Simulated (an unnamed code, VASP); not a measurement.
Yb: VASP beside the unnamed code

```
Yb
1.0
     3.47039    0.00000    0.00000
    -1.73520    3.00545    0.00000
     0.00000    0.00000    5.69382
Yb
2
Direct
  0.33333 0.66667 0.25000
  0.66667 0.33333 0.75000
```

Alike in both runs: task single point; functional PBEsol; k mesh 12 × 12 × 6; occupations fermi-dirac, width 0.1 eV; no spin polarisation.

|  | VASP | unnamed code |
| --- | --- | --- |
| version | VASP 6.6.1 | unnamed code |
| potentials or method | VASP PAW PBE potentials, release 64 (Yb) | plane waves (420 eV) with PAW, scalar-relativistic |
| plane-wave cutoff (eV) | 520 | 420 |
| valence electrons in the cell | 48 | 48 |

The unnamed code gave:

| Property | Result |
| --- | --- |
| pressure (GPa) | 2.0 |
| traceless stress, the component that is largest in VASP (GPa) | 0.05 |

Problem. Estimate VASP's values.

Solution. Pressure (GPa): 2.7; traceless stress, the component that is largest in VASP (GPa): 0.03.

VASP's potentials were made for PBE, not for PBEsol, and the unnamed code warns of the same on its side.

Neither program's run includes spin-orbit coupling.

Cost of the runs:

- unnamed code: 5.9 s of wall time on 2 threads of an Arm Neoverse V1.

Each run was timed once on a shared host, so it is rough. A time includes anything else that the run computed. The unnamed code was a development build. These times show the scale of the cost.
